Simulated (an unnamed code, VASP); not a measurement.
**Two plane-wave programs on Ca3Si2**

File INCAR:

```
SYSTEM = Ca3Si2
PREC = Accurate
ENCUT = 600
EDIFF = 1E-6
ISMEAR = 0
SIGMA = 0.1
LREAL = .False.
LASPH = .True.
NELM = 100
ALGO = Normal
ISIF = 3
LWAVE = .False.
LCHARG = .False.
GGA = PE
IBRION = 2
NSW = 90
EDIFFG = -0.04
```

Contents of KPOINTS:

```
Automatic mesh
0
Gamma
  3 3 3
  0 0 0
```

The input POSCAR:

```
Ca3Si2
1.0
    3.3307542644      1.9230118711      6.0624729425
   -3.3307542644      1.9230118711      6.0624729425
    0.0000000000     -3.8460237423      6.0624729425
Ca Si
6 4
Direct
    0.0562500000      0.4437500000      0.7500000000
    0.7500000000      0.0562500000      0.4437500000
    0.4437500000      0.7500000000      0.0562500000
    0.9437500000      0.5562500000      0.2500000000
    0.2500000000      0.9437500000      0.5562500000
    0.5562500000      0.2500000000      0.9437500000
    0.8521800000      0.8521800000      0.8521800000
    0.6478200000      0.6478200000      0.6478200000
    0.1478200000      0.1478200000      0.1478200000
    0.3521800000      0.3521800000      0.3521800000
```

Input for the unnamed code:

```yaml
crystal:
  lattice:
    - [3.3307542644, 1.9230118711, 6.0624729425]
    - [-3.3307542644, 1.9230118711, 6.0624729425]
    - [0.0, -3.8460237423, 6.0624729425]
  atoms:
    - { symbol: Ca, position: [0.05625, 0.44375, 0.75] }
    - { symbol: Ca, position: [0.75, 0.05625, 0.44375] }
    - { symbol: Ca, position: [0.44375, 0.75, 0.05625] }
    - { symbol: Ca, position: [0.94375, 0.55625, 0.25] }
    - { symbol: Ca, position: [0.25, 0.94375, 0.55625] }
    - { symbol: Ca, position: [0.55625, 0.25, 0.94375] }
    - { symbol: Si, position: [0.85218, 0.85218, 0.85218] }
    - { symbol: Si, position: [0.64782, 0.64782, 0.64782] }
    - { symbol: Si, position: [0.14782, 0.14782, 0.14782] }
    - { symbol: Si, position: [0.35218, 0.35218, 0.35218] }
basis:
  ecutwfc: 420
kpoints:
  mp_grid: { grid: [3, 3, 3] }
hamiltonian:
  xc: pbe
scf:
  occupations: { method: gaussian, width: 0.1 }
  lower_state_search: "off"
output:
  forces: true
  stress: true
  eigenvalues: true
relax:
  adjacent_minimum: "off"
  f_tol: 0.04
  max_steps: 70
  cell: { stress_tol: 0.4 }
```

Alike in both runs: task relaxation of cell and atoms; functional PBE; k mesh 3 × 3 × 3; occupations gaussian, width 0.1 eV; no spin polarisation.

```csv
,VASP,unnamed code
version,VASP 6.6.1,unnamed code
potentials or method,"VASP PAW PBE potentials, release 64 (Ca_sv, Si)","scalar-relativistic, plane waves, PAW"
plane-wave cutoff (eV),600,420
valence electrons in the cell,76,76
```

```tsv
	VASP	unnamed code	unnamed code less VASP
relaxed volume (Å³/atom)	28.11	29.46	+1.352
relaxed length of the cell vector where the two differ most in proportion (Å)	6.650	7.674	+1.0234
```

One of these differences is far larger than is usual between the two programs; its cause wasn't traced.

Noted on VASP's run: the volume moved by over 15 %.

Run times:

- unnamed code: 112 s of wall time on 1 thread of an Intel Xeon Platinum 8259CL (Skylake/Cascade Lake), started by `dft run input.yaml --threads 1 --pin off --max-ram 2560MiB --backend cpu --events-out ev --progress --plain --runs-dir out`.

Each run was timed once on a host shared with other jobs, which can slow it. The unnamed code's time covers its whole relaxation, of 16 steps. The unnamed code was a development build.
